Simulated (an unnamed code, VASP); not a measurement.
GaN: VASP beside the unnamed code

```
Ga N
1.0
     3.15100    0.00000    0.00000
    -1.57550    2.72884    0.00000
     0.00000    0.00000    5.13375
Ga N
2 2
Cartesian
  0.0000 1.8192 0.0012
  1.5755 0.9096 2.5681
  0.0000 1.8192 1.9342
  1.5755 0.9096 4.5011
```

Change from the starting cell: strained cell.

Alike in both runs: functional PBEsol; k mesh 9 × 9 × 6; occupations gaussian, width 0.02 eV; no spin polarisation.

The unnamed code relaxed the structure, and its values are those at the end. VASP's run is a single point on that final structure, the one shown.

|  | VASP | unnamed code |
| --- | --- | --- |
| version | VASP 6.6.1 | unnamed code |
| potentials or method | VASP PAW PBE potentials, release 64 (Ga_d, N) | scalar-relativistic, plane waves, PAW |
| plane-wave cutoff (eV) | 600 | 420 |
| valence electrons in the cell | 36 | 36 |

The unnamed code gave:

| Item | Value |
| --- | --- |
| gap on the k mesh at the Fermi level (eV) | 2.08 |
| least direct gap on the mesh (eV) | 2.08 |
| pressure (GPa) | 6.1 |

Q: What did VASP give for the same quantities?

A: gap on the k mesh at the Fermi level (eV): 2.09; least direct gap on the mesh (eV): 2.09; pressure (GPa): 5.6.

VASP's potentials were made for PBE, not for PBEsol, and the unnamed code warns of the same on its side. The unnamed code's warnings: stress scf threshold loose.

Time and hardware:

- unnamed code: 0.88 s of wall time on 8 threads of an AMD EPYC 9R45 (Zen 5), started by `dft run input.yaml --threads 8 --pin off --max-ram 22528MiB --backend cpu --events-out ev --progress --plain --runs-dir out`.

Each time is that of a single run on a host shared with other jobs, which can slow it. The unnamed code's time covers its whole relaxation, of 3 steps. The unnamed code was a development build. These times show the scale of the cost.
